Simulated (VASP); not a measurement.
# Ag in VASP: single point with PBE

Aim: the single point of Ag with PBE.

Everything below comes from runs of VASP 6.6.1. Logs are shortened: lines on timing, memory, paths and dates and some standing lists are left out, and cuts for length are marked.

### 1 The cell of the first run

The cell holds a slab with vacuum, 4 atoms: a = 2.936 Å, b = 2.936 Å, c = 28.534 Å, α = 90.00°, β = 90.00°, γ = 120.00°.

### 2 Single point, PBE

INCAR reads:

```
SYSTEM = Ag
  ALGO = Normal
  DIPOL = 0.5 0.5 0.659
  EDIFF = 1E-6
  ENCUT = 400
  GGA = PE
  GGA_COMPAT = .False.
  IDIPOL = 3
  ISIF = 2
  ISMEAR = 1
  LASPH = .True.
  LCHARG = .False.
  LDIPOL = .True.
  LREAL = .False.
  LWAVE = .False.
  NBANDS = 30
  NELM = 120
  NELMDL = -8
  PREC = Accurate
  SIGMA = 0.1
```

KPOINTS reads:

```
k-points
0
Gamma
  15 15 1
  0 0 0
```

POSCAR reads:

```
Ag
1.0
    2.9361876913      0.0000000000      0.0000000000
   -1.4680938457      2.5428131309      0.0000000000
    0.0000000000      0.0000000000     28.5339259478
Ag
4
Direct
    0.0000000000      1.0000000000      0.5319213120
    0.6666666667      0.3333333333      0.6173745280
    0.3333333333      0.6666666667      0.7014846924
    0.0000000000      1.0000000000      0.7852933895
```

Potentials or basis: VASP PAW PBE potentials, release 64 (Ag).

Run with:

```sh
$ cat potpaw_PBE.64/Ag/POTCAR > POTCAR
$ mpirun -np 1 vasp_std > vasp.out
```

OUTCAR:

```text
SYSTEM = Ag
   EDIFF = 1E-6
   ENCUT = 400
   GGA = PE
   ISIF = 2
   ISMEAR = 1
   LASPH = .True.
   LREAL = .False.
   NELM = 120
   NELMDL = -8
   PREC = Accurate

 ion  position               nearest neighbor table
   1  0.000  0.000  0.532-   2 2.97   2 2.97   2 2.97
   2  0.667  0.333  0.617-   3 2.94   3 2.94   3 2.94   1 2.97   1 2.97   1 2.97
   3  0.333  0.667  0.701-   4 2.93   4 2.93   4 2.93   2 2.94   2 2.94   2 2.94
   4  0.000  0.000  0.785-   3 2.93   3 2.93   3 2.93

  LATTYP: Found a hexagonal cell.
 ALAT       =     2.9361876913
 C/A-ratio  =     9.7180183788

  Lattice vectors:

 A1 = (   2.9361876913,   0.0000000000,   0.0000000000)
 A2 = (  -1.4680938457,   2.5428131309,   0.0000000000)
 A3 = (   0.0000000000,   0.0000000000,  28.5339259478)

Analysis of symmetry for initial positions (statically):
=====================================================================
 Subroutine PRICEL returns:
 Original cell was already a primitive cell.

 Routine SETGRP: Setting up the symmetry group for a
 hexagonal supercell.

 Subroutine GETGRP returns: Found  6 space group operations
 (whereof  6 operations were pure point group operations)
 out of a pool of 24 trial point group operations.

The static configuration has the point symmetry C_3v.

Analysis of symmetry for dynamics (positions and initial velocities):
=====================================================================
 Subroutine PRICEL returns:
 Original cell was already a primitive cell.

 Routine SETGRP: Setting up the symmetry group for a
 hexagonal supercell.

 Subroutine GETGRP returns: Found  6 space group operations
 (whereof  6 operations were pure point group operations)
 out of a pool of 24 trial point group operations.

The dynamic configuration has the point symmetry C_3v.

 Subroutine INISYM returns: Found  6 space group operations
 (whereof  6 operations are pure point group operations),
 and found     1 'primitive' translations

----------------------------------------------------------------------------------------

                                     Primitive cell

  volume of cell :     213.0393

  direct lattice vectors                    reciprocal lattice vectors
     2.936187691  0.000000000  0.000000000     0.340577683  0.196632617  0.000000000
    -1.468093846  2.542813131  0.000000000     0.000000000  0.393265234  0.000000000
     0.000000000  0.000000000 28.533925948     0.000000000  0.000000000  0.035046001

  length of vectors
     2.936187691  2.936187691 28.533925948     0.393265234  0.393265234  0.035046001

  position of ions in fractional coordinates (direct lattice)
     0.000000000  0.000000000  0.531921312
     0.666666667  0.333333333  0.617374528
     0.333333333  0.666666667  0.701484692
     0.000000000  0.000000000  0.785293389

  ion indices of the primitive-cell ions
   primitive index   ion index
                 1           1
                 2           2
                 3           3
                 4           4

----------------------------------------------------------------------------------------

 KPOINTS: k-points

Automatic generation of k-mesh.
 Grid dimensions read from file:
 generate k-points for:   15   15    1

 Generating k-lattice:

  Cartesian coordinates                     Fractional coordinates (reciprocal lattice)
     0.022705179  0.013108841  0.000000000     0.066666667  0.000000000  0.000000000
     0.000000000  0.026217682  0.000000000     0.000000000  0.066666667  0.000000000
     0.000000000  0.000000000  0.035046001     0.000000000  0.000000000  1.000000000

  Length of vectors
     0.026217682  0.026217682  0.035046001

  Shift w.r.t. Gamma in fractional coordinates (k-lattice)
     0.000000000  0.000000000  0.000000000

 Subroutine IBZKPT returns following result:
 ===========================================

 Found     27 irreducible k-points:

 Following reciprocal coordinates:
            Coordinates               Weight
  0.000000  0.000000  0.000000      1.000000
  0.066667  0.000000  0.000000      6.000000
  0.133333  0.000000  0.000000      6.000000
  0.200000 -0.000000  0.000000      6.000000
  0.266667  0.000000  0.000000      6.000000
  0.333333 -0.000000  0.000000      6.000000
[... 16 lines left out ...]
  0.333333  0.200000  0.000000     12.000000
  0.400000  0.200000  0.000000      6.000000
 [... further k-points ...]
   k-points           NKPTS =     27   k-points in BZ     NKDIM =     27   number of bands    NBANDS=     30
   number of dos      NEDOS =    301   number of ions     NIONS =      4
   total plane-waves  NPLWV =  76800
   dimension x,y,z NGX =    20 NGY =   20 NGZ =  192
   dimension x,y,z NGXF=    40 NGYF=   40 NGZF=  384
   ions per type =               4
   NGX,Y,Z   is equivalent  to a cutoff of  11.32, 11.32, 11.19 a.u.
   NGXF,Y,Z  is equivalent  to a cutoff of  22.65, 22.65, 22.37 a.u.
 SYSTEM =  Ag
   PREC   = accura    normal or accurate (medium, high low for compatibility)
   ISTART =      0    job   : 0-new  1-cont  2-samecut
   ICHARG =      2    charge: 1-file 2-atom 10-const
   ISPIN  =      1    spin polarized calculation?
   LNONCOLLINEAR =      F non collinear calculations
   LSORBIT =      F    spin-orbit coupling
   LASPH  =      T    aspherical Exc in radial PAW
   ENCUT  =  400.0 eV  29.40 Ry    5.42 a.u.   4.79  4.79 46.53*2*pi/ulx,y,z
   NELM   =    120;   NELMIN=  2; NELMDL= -8     # of ELM steps
   EDIFF  = 0.1E-05   stopping-criterion for ELM
   LREAL  =      F    real-space projection
   EDIFFG = 0.1E-04   stopping-criterion for IOM
   NSW    =      0    number of steps for IOM
   IBRION =     -1    ionic relax: 0-MD 1-quasi-New 2-CG
   NFREE  =      0    steps in history (QN), initial steepest desc. (CG)
   ISIF   =      2    stress and relaxation
   ISYM   =      2    0-nonsym 1-usesym 2-fastsym
   POTIM  = 0.5000    time-step for ionic-motion
   TEBEG  =    0.0;   TEEND  =   0.0 temperature during run
   PSTRESS=    0.0 pullay stress
   NELECT =      44.0000    total number of electrons
   NUPDOWN=      -1.0000    fix difference up-down
   EMIN   =  10.00;   EMAX   =-10.00  energy-range for DOS
   EFERMI =   0.00;   METHOD = LEGACY
   ISMEAR =     1;   SIGMA  =   0.10  broadening in eV -4-tet -1-fermi 0-gaus
   EFERMI_NEDOS =   21; number of points for ismear=-14 and -15
   IALGO  =     38    algorithm
   IMIX   =      4    mixing-type and parameters
     AMIX     =   0.40;   BMIX     =  1.00
     AMIX_MAG =   1.60;   BMIX_MAG =  1.00
  volume/ion in A,a.u.               =      53.26       359.42
  Fermi-wavevector in a.u.,A,eV,Ry     =   0.967696  1.828681 12.740990  0.936436
  Thomas-Fermi vector in A             =   2.097604
   LORBIT       =      0    0 simple, 1 ext, 2 COOP (PROOUT), +10 PAW based schemes
   GGA     = PE    functional components
   LHFCALC =     F    Hartree Fock is set to
   AEXX    =    0.0000 exact exchange contribution
   IVDW    =     0    specifies the selected vdW correction
   LEPSILON=     F    determine dielectric tensor
   LRPA    =     F    only Hartree local field effects (RPA)
 non-spin polarized calculation
 Methfessel and Paxton  Order N= 1 SIGMA  =   0.10
  energy-cutoff  :      400.00
  volume of cell :      213.04
 maximum number of plane-waves:      3892
 NGX is ok and might be reduce to    20

 dipolmoment           0.000000      0.000000      0.003828 electrons x Angstroem

 number of electron      43.9999985 magnetization

 dipolmoment           0.000000      0.000000     -0.000859 electrons x Angstroem

 Free energy of the ion-electron system (eV)
  ---------------------------------------------------
  ext. energy  EPLUGINS =         0.00000000
  ---------------------------------------------------
  free energy    TOTEN  =       -10.16394192 eV

  energy without entropy =      -10.15988849  energy(sigma->0) =      -10.16259078

 E-fermi :  -0.3001     XC(G=0):  -4.6182

 val. band max:       -0.3044058087   @ k =   0.2000   0.2000   0.0000
 cond. band min:      -0.2599510494   @ k =   0.2667   0.1333   0.0000
 fundamental gap:      0.0444547594
 Fermi energy:        -0.3001431503

 k-point     1 :       0.0000    0.0000    0.0000
  band No.  band energies     occupation
      1      -7.4344      2.00000
      2      -6.5805      2.00000
      3      -6.2918      2.00000
      4      -6.1302      2.00000
      5      -5.0341      2.00000
      6      -5.0015      2.00000
[... 22 lines left out ...]
     29       4.7402      0.00000
     30       5.8578      0.00000

 k-point     2 :       0.0667    0.0000    0.0000
  band No.  band energies     occupation
      1      -7.3178      2.00000
      2      -6.4794      2.00000
      3      -6.2079      2.00000
      4      -6.0436      2.00000
      5      -5.0586      2.00000
      6      -5.0342      2.00000
[... 22 lines left out ...]
     29       4.8323      0.00000
     30       5.9552      0.00000

 k-point     3 :       0.1333    0.0000    0.0000
  band No.  band energies     occupation
      1      -6.9882      2.00000
      2      -6.2206      2.00000
      3      -5.9811      2.00000
      4      -5.8237      2.00000
      5      -5.2194      2.00000
      6      -5.1155      2.00000
[... 22 lines left out ...]
     29       5.1123      0.00000
     30       6.2500      0.00000

 k-point     4 :       0.2000   -0.0000    0.0000
  band No.  band energies     occupation
      1      -6.5367      2.00000
      2      -5.9895      2.00000
      3      -5.7588      2.00000
      4      -5.6006      2.00000
      5      -5.3603      2.00000
      6      -5.1943      2.00000
[... 616 lines left out ...]
     29       7.1138      0.00000
     30       7.7652      0.00000

 k-point    23 :       0.3333    0.2000    0.0000
  band No.  band energies     occupation
      1      -5.9993      2.00000
      2      -5.8743      2.00000
      3      -5.8218      2.00000
      4      -5.5448      2.00000
      5      -5.3767      2.00000
      6      -5.3409      2.00000
[... 22 lines left out ...]
     29       7.0610      0.00000
     30       7.7986      0.00000

 k-point    24 :       0.4000    0.2000    0.0000
  band No.  band energies     occupation
      1      -6.0303      2.00000
      2      -5.8769      2.00000
      3      -5.8477      2.00000
      4      -5.5477      2.00000
      5      -5.4135      2.00000
      6      -5.3638      2.00000
[... 22 lines left out ...]
     29       6.6218      0.00000
     30       7.5669      0.00000

 [... further k-points ...]

------------------------ aborting loop because EDIFF is reached ----------------------------------------

 vacuum level on the upper side and lower side of the slab       (xc-potential included)        -0.109        -0.090

  FORCE on cell =-STRESS in cart. coord.  units (eV):
  Direction    XX          YY          ZZ          XY          YZ          ZX
  --------------------------------------------------------------------------------------
  -------------------------------------------------------------------------------------
  Total       -1.4268627     -1.4268627     -0.7785221      0.0000000      0.0000000      0.0000000
  in kB      -10.7308216    -10.7308216     -5.8549308      0.0000000      0.0000000      0.0000000
  external PRESSURE =      -9.1055247 kB  Pullay stress =       0.0000000 kB

 VOLUME and BASIS-vectors are now :
 -----------------------------------------------------------------------------
  energy-cutoff  :      400.00
  volume of cell :      213.04
      direct lattice vectors                 reciprocal lattice vectors
     2.936187691  0.000000000  0.000000000     0.340577683  0.196632617  0.000000000
    -1.468093846  2.542813131  0.000000000     0.000000000  0.393265234  0.000000000
     0.000000000  0.000000000 28.533925948     0.000000000  0.000000000  0.035046001

 POSITION                                       TOTAL-FORCE (eV/Angst)
 -----------------------------------------------------------------------------------
      0.00000      0.00000     15.17780         0.000000      0.000000      0.156686
      1.46809      0.84760     17.61612        -0.000000      0.000000     -0.118749
     -0.00000      1.69521     20.01611        -0.000000      0.000000      0.010374
      0.00000      0.00000     22.40750        -0.000000     -0.000000     -0.048310
 -----------------------------------------------------------------------------------
    total drift:                               -0.000000      0.000000     -0.000858

  FREE ENERGIE OF THE ION-ELECTRON SYSTEM (eV)
  ---------------------------------------------------
  free  energy   TOTEN  =       -10.1639419176 eV

  energy  without entropy=      -10.1598884924  energy(sigma->0) =      -10.16259078

 vacuum level on the upper side and lower side of the slab         4.028         4.048
```

Run time: 4 min. Hardware: 1 thread of Intel Xeon 8481C, shared host; peak memory 0.29 GiB.

What came out:

```
Free energy            : -10.1639 eV
Largest force          : 0.157 eV/Å
Band gap on the k mesh : zero (bands 22 and 23 overlap by 6.42 eV)
```

Forces in eV/Å, atoms in the order of the input:
```
Ag   0.000  0.000  0.157
Ag   0.000  0.000 -0.119
Ag   0.000  0.000  0.010
Ag   0.000  0.000 -0.048
```

The gap in the log of VASP goes by the Fermi energy; the results here count the filled bands.